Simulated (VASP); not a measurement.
# Sr2Ga (P-3m1) in VASP: a series of runs, part 2 of 2

VASP 6.6.1. The steps go on from the part before.

## Step 5: Single point, PBE

This run uses another cell than the first one, of 41.61 Å³/atom.

INCAR reads:

```
  PREC = Accurate
  ENCUT = 520
  EDIFF = 1E-7
  ISMEAR = 0
  SIGMA = 0.1
  LREAL = False
  LASPH = True
  NELM = 80
  ALGO = Fast
  ISIF = 2
  LWAVE = False
  LCHARG = False
  GGA = PE
  NBANDS = 24
```

KPOINTS reads:

```
Automatic mesh
0
Gamma
  12 12 6
```

POSCAR reads:

```
Sr2Ga
1.0
    4.2075161750      0.0000000000      0.0000000000
   -2.1037580875      3.6438158944      0.0000000000
    0.0000000000      0.0000000000      8.1426953242
Sr Ga
2 1
Direct
    0.3333333333      0.6666666667      0.2679705806
    0.6666666667      0.3333333333      0.7320294194
    0.0000000000      0.0000000000      0.0000000000
```

Potentials or basis: VASP PAW PBE potentials, release 64 (Sr_sv, Ga_d).

Run with:

```console
$ cat potpaw_PBE.64/Sr_sv/POTCAR potpaw_PBE.64/Ga_d/POTCAR > POTCAR
$ mpirun -np 1 vasp_std > vasp.out
```

OUTCAR:

```text
PREC = Accurate
   ENCUT = 520
   EDIFF = 1E-7
   ISMEAR = 0
   LREAL = False
   LASPH = True
   NELM = 80
   ISIF = 2
   GGA = PE

 ion  position               nearest neighbor table
   1  0.333  0.667  0.268-   3 3.27   3 3.27   3 3.27   2 4.49   2 4.49   2 4.49   2 4.99   2 4.99
                             2 4.99
   2  0.667  0.333  0.732-   3 3.27   3 3.27   3 3.27   1 4.49   1 4.49   1 4.49   1 4.99   1 4.99
                             1 4.99
   3  0.000  0.000  0.000-   1 3.27   2 3.27   2 3.27   1 3.27   2 3.27   1 3.27

  LATTYP: Found a hexagonal cell.
 ALAT       =     4.2075161750
 C/A-ratio  =     1.9352736830

  Lattice vectors:

 A1 = (   4.2075161750,   0.0000000000,   0.0000000000)
 A2 = (  -2.1037580875,   3.6438158944,   0.0000000000)
 A3 = (   0.0000000000,   0.0000000000,   8.1426953242)

Analysis of symmetry for initial positions (statically):
=====================================================================
 Subroutine PRICEL returns:
 Original cell was already a primitive cell.

 Routine SETGRP: Setting up the symmetry group for a
 hexagonal supercell.

 Subroutine GETGRP returns: Found 12 space group operations
[... 167 lines left out ...]

 E-fermi :   1.9340     XC(G=0):  -7.9684

 val. band max:        1.9256136978   @ k =   0.1667   0.1667   0.3333
 cond. band min:       1.9370911448   @ k =   0.4167   0.0833   0.5000
 fundamental gap:      0.0114774471
 Fermi energy:         1.9340021580

 k-point     1 :       0.0000    0.0000    0.0000
  band No.  band energies     occupation
      1     -34.1511      2.00000
      2     -34.1466      2.00000
      3     -16.2251      2.00000
      4     -16.1256      2.00000
      5     -16.0782      2.00000
      6     -16.0782      2.00000
[... 637 lines left out ...]
     23       5.2217      0.00000
     24       5.3182      0.00000

 [... further k-points ...]

------------------------ aborting loop because EDIFF is reached ----------------------------------------

  FORCE on cell =-STRESS in cart. coord.  units (eV):
  Direction    XX          YY          ZZ          XY          YZ          ZX
  --------------------------------------------------------------------------------------
  -------------------------------------------------------------------------------------
  Total        0.0263860      0.0263860      0.0317931      0.0000000      0.0000000      0.0000000
  in kB        0.3386369      0.3386369      0.4080308      0.0000000      0.0000000      0.0000000
  external PRESSURE =       0.3617682 kB  Pullay stress =       0.0000000 kB

 VOLUME and BASIS-vectors are now :
 -----------------------------------------------------------------------------
  energy-cutoff  :      520.00
  volume of cell :      124.84
      direct lattice vectors                 reciprocal lattice vectors
     4.207516175  0.000000000  0.000000000     0.237669912  0.137218788  0.000000000
    -2.103758088  3.643815894  0.000000000     0.000000000  0.274437576  0.000000000
     0.000000000  0.000000000  8.142695324     0.000000000  0.000000000  0.122809458

 POSITION                                       TOTAL-FORCE (eV/Angst)
 -----------------------------------------------------------------------------------
     -0.00000      2.42921      2.18200        -0.000000      0.000000      0.004439
      2.10376      1.21461      5.96069         0.000000      0.000000     -0.004439
      0.00000      0.00000      0.00000         0.000000      0.000000      0.000000
 -----------------------------------------------------------------------------------
    total drift:                                0.000000      0.000000      0.000000

  FREE ENERGIE OF THE ION-ELECTRON SYSTEM (eV)
  ---------------------------------------------------
  free  energy   TOTEN  =        -6.5712145675 eV

  energy  without entropy=       -6.5563457746  energy(sigma->0) =       -6.56378017
```

stdout:

```text
POSCAR found type information on POSCAR SrGa
 POSCAR found :  2 types and       3 ions
 scaLAPACK will be used
 LDA part: xc-table for (Slater+PW92), standard interpolation
[... 52 lines left out ...]
 num prob  num prob  num prob  num prob  num prob  num prob  num prob  num prob  num prob  num prob  num prob  num prob  num prob  num prob  num prob  num prob  num prob  num prob  num prob  num prob  num prob  num prob  num prob  num prob  num prob  num prob  num prob  num prob  num prob  num prob RMM:  44    -0.657121215146E+01   -0.29202E-06   -0.27635E-06  4522   0.689E-03    0.253E-02
WARNING in EDDRMM: call to ZHEGV failed, returncode =   6  3     18
WARNING in EDDRMM: call to ZHEGV failed, returncode =   8  4     21
 num prob  num p
```

Run time: 31 min. Hardware: 1 thread of Oxide Virtual Turin-like, shared host; peak memory 0.41 GiB.

Results:

```
Free energy            : -6.5712 eV
Pressure               : 0.0 GPa
Largest force          : 0.004 eV/Å
Band gap on the k mesh : zero (an odd number of electrons rules out a gap without spin polarisation)
```

Forces on the atoms (eV/Å):
```
Sr   0.000  0.000  0.004
Sr   0.000  0.000 -0.004
Ga   0.000  0.000  0.000
```

## Step 6: Relaxation of cell and atoms, PBE

This run uses another cell than the first one, of 41.23 Å³/atom.

INCAR reads:

```
ALGO = Fast
EDIFF = 1E-6
EDIFFG = -0.01
ENCUT = 600
GGA = PE
IBRION = 2
ISIF = 3
ISMEAR = 0
LASPH = True
LCHARG = False
LREAL = False
LWAVE = False
NELM = 60
NSW = 100
PREC = Accurate
SIGMA = 0.1
```

KPOINTS reads:

```
k-points
0
Gamma
  12 12 6
```

POSCAR reads:

```
Sr2Ga
1.0
    4.2259662677      0.0000000000      0.0000000000
   -2.1129831339      3.6597941434      0.0000000000
    0.0000000000      0.0000000000      7.9973152184
Sr Ga
2 1
Direct
    0.3333333333      0.6666666667      0.2717075050
    0.6666666667      0.3333333333      0.7282924950
    0.0000000000      0.0000000000      0.0000000000
```

Potentials or basis: VASP PAW PBE potentials, release 64 (Sr_sv, Ga_d).

Run with:

```console
$ cat potpaw_PBE.64/Sr_sv/POTCAR potpaw_PBE.64/Ga_d/POTCAR > POTCAR
$ mpirun -np 1 vasp_std > vasp.out
```

OUTCAR:

```text
EDIFF = 1E-6
   EDIFFG = -0.01
   ENCUT = 600
   GGA = PE
   IBRION = 2
   ISIF = 3
   ISMEAR = 0
   LASPH = True
   LREAL = False
   NELM = 60
   NSW = 100
   PREC = Accurate

 ion  position               nearest neighbor table
   1  0.333  0.667  0.272-   3 3.27   3 3.27   3 3.27   2 4.39   2 4.39   2 4.39   2 4.98   2 4.98
                             2 4.98
   2  0.667  0.333  0.728-   3 3.27   3 3.27   3 3.27   1 4.39   1 4.39   1 4.39   1 4.98   1 4.98
                             1 4.98
   3  0.000  0.000  0.000-   1 3.27   2 3.27   2 3.27   1 3.27   2 3.27   1 3.27

  LATTYP: Found a hexagonal cell.
 ALAT       =     4.2259662677
 C/A-ratio  =     1.8924228713

  Lattice vectors:

 A1 = (   4.2259662677,   0.0000000000,   0.0000000000)
 A2 = (  -2.1129831339,   3.6597941434,   0.0000000000)
 A3 = (   0.0000000000,   0.0000000000,   7.9973152184)

Analysis of symmetry for initial positions (statically):
=====================================================================
 Subroutine PRICEL returns:
 Original cell was already a primitive cell.

 Routine SETGRP: Setting up the symmetry group for a
 hexagonal supercell.
[... 178 lines left out ...]
  --------------------------------------------------------------------------------------
  -------------------------------------------------------------------------------------
  Total       -0.0350877     -0.0350877      0.3536893      0.0000000      0.0000000      0.0000000
  in kB       -0.4545047     -0.4545047      4.5814775      0.0000000      0.0000000      0.0000000
  external PRESSURE =       1.2241560 kB  Pullay stress =       0.0000000 kB
[... 246 lines left out ...]
--------------------------------------- Ionic step        8  -------------------------------------------

 number of electron      33.0000011 magnetization

 Free energy of the ion-electron system (eV)
  ---------------------------------------------------
  ext. energy  EPLUGINS =         0.00000000
  ---------------------------------------------------
  free energy    TOTEN  =        -6.57078755 eV

  energy without entropy =       -6.55607258  energy(sigma->0) =       -6.56343006

 E-fermi :   1.9425     XC(G=0):  -7.9778

 val. band max:        1.9406990947   @ k =   0.4167   0.0833   0.5000
 cond. band min:       1.9450726836   @ k =   0.4167   0.0000   0.5000
 fundamental gap:      0.0043735889
 Fermi energy:         1.9425032674

 k-point     1 :       0.0000    0.0000    0.0000
  band No.  band energies     occupation
      1     -34.1400      2.00000
      2     -34.1355      2.00000
      3     -16.2146      2.00000
      4     -16.1139      2.00000
      5     -16.0664      2.00000
      6     -16.0664      2.00000
[... 541 lines left out ...]
     19       3.7174      0.00000
     20       3.9860      0.00000

 [... further k-points ...]

------------------------ aborting loop because EDIFF is reached ----------------------------------------

  FORCE on cell =-STRESS in cart. coord.  units (eV):
  Direction    XX          YY          ZZ          XY          YZ          ZX
  --------------------------------------------------------------------------------------
  -------------------------------------------------------------------------------------
  Total        0.0251441      0.0251441      0.0252305     -0.0000000     -0.0000000      0.0000000
  in kB        0.3233875      0.3233875      0.3244985     -0.0000000     -0.0000000      0.0000000
  external PRESSURE =       0.3237578 kB  Pullay stress =       0.0000000 kB
[... 18 lines left out ...]
  FREE ENERGIE OF THE ION-ELECTRON SYSTEM (eV)
  ---------------------------------------------------
  free  energy   TOTEN  =        -6.5707875503 eV

  energy  without entropy=       -6.5560725780  energy(sigma->0) =       -6.56343006

 reached required accuracy - stopping structural energy minimisation
```

It took 64 min on 1 thread of Oxide Virtual Turin-like, shared host; peak memory 0.49 GiB.

Results:

```
Free energy                           : -6.5708 eV
Relaxed volume                        : 41.52 Å³/atom
Relaxed cell                          : a = 4.202 Å, b = 4.202 Å, c = 8.145 Å, α = 90.00°, β = 90.00°, γ = 120.00°
Space group after relaxing (to 0.1 Å) : P-3m1 (No. 164)
Energy gained by relaxing             : 1.7 meV/atom
Ionic steps                           : 8
Pressure after relaxing               : 0.0 GPa
Largest force after relaxing          : 0.008 eV/Å
Band gap on the k mesh                : zero (an odd number of electrons rules out a gap without spin polarisation)
```

Forces in eV/Å, atoms in the order of the input:
```
Sr   0.000  0.000 -0.008
Sr   0.000  0.000  0.008
Ga   0.000  0.000  0.000
```

Step by step:
| step | energy change (eV) | largest force (eV/Å) | pressure (GPa) | volume (Å³) |
| --- | --- | --- | --- | --- |
| 1 | 0.0000 | 0.0748 | 0.12 | 123.69 |
| 2 | -0.0022 | 0.0690 | 0.04 | 124.25 |
| 3 | -0.0041 | 0.0622 | -0.17 | 125.58 |
| 4 | -0.0051 | 0.0265 | -0.04 | 124.82 |
| 5 | -0.0051 | 0.0126 | 0.01 | 124.58 |
| 6 | -0.0051 | 0.0125 | 0.00 | 124.60 |
| 7 | -0.0052 | 0.0106 | 0.02 | 124.59 |
| 8 | -0.0052 | 0.0080 | 0.03 | 124.57 |

Final structure:
```cif
data_structure
_symmetry_space_group_name_H-M 'P 1'
_symmetry_Int_Tables_number 1
_cell_length_a 4.2025
_cell_length_b 4.2025
_cell_length_c 8.1449
_cell_angle_alpha 90.000
_cell_angle_beta 90.000
_cell_angle_gamma 120.000
_cell_volume 124.57
loop_
_atom_site_label
_atom_site_type_symbol
_atom_site_fract_x
_atom_site_fract_y
_atom_site_fract_z
_atom_site_occupancy
Sr1 Sr 0.33333 0.66667 0.26889 1
Sr2 Sr 0.66667 0.33333 0.73111 1
Ga1 Ga 0.00000 0.00000 0.00000 1
```

## Step 7: Summary

| task | cell | k mesh | cutoff (eV) | gap on the mesh (eV) | pressure (GPa) | relaxed volume (Å³/atom) | largest force (eV/Å) |
| --- | --- | --- | --- | --- | --- | --- | --- |
| single point | a = 3.835, b = 3.835, c = 5.213 Å, angles 90.0, 90.0, 120.0°, 3 atoms, atomic positions A | 6 × 6 × 4 | 520 | none | 45.0 | - | 4.91 |
| single point | a = 4.226, b = 4.226, c = 7.997 Å, angles 90.0, 90.0, 120.0°, 3 atoms, atomic positions B | 6 × 6 × 4 | 520 | none | 0.2 | - | - |
| relaxation of cell and atoms | relaxed from a = 3.835, b = 3.835, c = 5.213 Å, angles 90.0, 90.0, 120.0°, 3 atoms, atomic positions A | 6 × 6 × 4 | 600 | none | 0.0 | 41.20 | 0.01 |
| single point | a = 4.208, b = 4.208, c = 8.143 Å, angles 90.0, 90.0, 120.0°, 3 atoms, atomic positions C | 12 × 12 × 6 | 520 | none | 0.0 | - | - |
| relaxation of cell and atoms | relaxed from a = 4.226, b = 4.226, c = 7.997 Å, angles 90.0, 90.0, 120.0°, 3 atoms, atomic positions B | 12 × 12 × 6 | 600 | none | 0.0 | 41.52 | 0.01 |

Alike in all rows: level PBE; potentials or basis VASP PAW PBE potentials, release 64 (Sr_sv, Ga_d); no spin polarisation; smearing gaussian 0.1 eV.

Caveats: the stress differs along the axes, from 36 to 49 GPa (at least some runs); forces of over 1 eV/Å act on the atoms, so gaps and moduli don't describe the material at rest (at least some runs); the volume moved by over 15 % at a fixed basis, so the end points are rough (at least some runs).

Total energies depend on the potentials used, so only differences within one code and one set of settings carry meaning.

The gap in the log of VASP goes by the Fermi energy; the results here count the filled bands.